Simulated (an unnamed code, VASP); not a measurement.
## One calculation of Cr, two programs

The input INCAR:

```
SYSTEM = Cr
ALGO     = Fast           ! electronic algorithm
EDIFF    = 1E-6           ! SCF threshold, eV
EDIFFG   = -0.01          ! ionic threshold
ENCUT    = 600            ! plane-wave cutoff, eV
GGA      = PE             ! functional
IBRION   = 2              ! ionic algorithm
ISIF     = 3              ! what is computed and relaxed
ISMEAR   = 0              ! smearing method
LASPH    = .True.         ! aspherical terms in the spheres
LCHARG   = .False.        ! write CHGCAR
LREAL    = .False.        ! projectors in reciprocal space
LWAVE    = .False.        ! write WAVECAR
NELM     = 100            ! most SCF steps
NSW      = 100            ! ionic steps
PREC     = Accurate       ! precision mode
SIGMA    = 0.1            ! smearing width, eV
```

File KPOINTS:

```
k-points
0
Gamma
  8 8 8
  0 0 0
```

File POSCAR:

```
Cr
1.0
    4.5405444649      0.0000000000      0.0000000000
    0.0000000000      4.5405444649      0.0000000000
    0.0000000000      0.0000000000      4.5405444649
Cr
8
Direct
    0.5000000000      0.5000000000      0.5000000000
    0.0000000000      0.0000000000      0.0000000000
    0.2500000000      0.0000000000      0.5000000000
    0.5000000000      0.2500000000      0.0000000000
    0.5000000000      0.7500000000      0.0000000000
    0.7500000000      0.0000000000      0.5000000000
    0.0000000000      0.5000000000      0.7500000000
    0.0000000000      0.5000000000      0.2500000000
```

Input for the unnamed code:

```yaml
crystal:
  lattice:
    - [4.5405444649, 0.0, 0.0]
    - [0.0, 4.5405444649, 0.0]
    - [0.0, 0.0, 4.5405444649]
  atoms:
    - { symbol: Cr, position: [0.5, 0.5, 0.5] }
    - { symbol: Cr, position: [0.0, 0.0, 0.0] }
    - { symbol: Cr, position: [0.25, 0.0, 0.5] }
    - { symbol: Cr, position: [0.5, 0.25, 0.0] }
    - { symbol: Cr, position: [0.5, 0.75, 0.0] }
    - { symbol: Cr, position: [0.75, 0.0, 0.5] }
    - { symbol: Cr, position: [0.0, 0.5, 0.75] }
    - { symbol: Cr, position: [0.0, 0.5, 0.25] }
basis:
  ecutwfc: 420
kpoints:
  mp_grid: { grid: [8, 8, 8] }
hamiltonian:
  xc: pbe
scf:
  occupations: { method: gaussian, width: 0.1 }
output:
  forces: true
  stress: true
  eigenvalues: true
relax:
  adjacent_minimum: "off"
  f_tol: 0.01
  max_steps: 80
  cell: { stress_tol: 0.05 }
```

Alike in both runs: task relaxation of cell and atoms; functional PBE; k mesh 8 × 8 × 8; occupations gaussian, width 0.1 eV; no spin polarisation.

|  | VASP | unnamed code |
| --- | --- | --- |
| version | VASP 6.6.1 | unnamed code |
| potentials or method | VASP PAW PBE potentials, release 64 (Cr_pv) | scalar-relativistic, plane waves, PAW |
| plane-wave cutoff (eV) | 600 | 420 |
| valence electrons in the cell | 96 | 112 |

VASP gave:

| Item | Value |
| --- | --- |
| gap on the k mesh at the Fermi level, each at its own relaxed structure (eV) | none |
| relaxed volume (Å³/atom) | 11.69 |
| relaxed length of the cell vector where the two differ most in proportion (Å) | 4.538 |

What did the unnamed code give for the same quantities?

gap on the k mesh at the Fermi level, each at its own relaxed structure (eV): none; relaxed volume (Å³/atom): 11.70; relaxed length of the cell vector where the two differ most in proportion (Å): 4.541.

A gap of «none» marks a metal or a gap that the smearing closes. VASP's potentials hold 96 valence electrons a cell and the unnamed code's 112, so a difference there can come from the potentials and not from the codes.
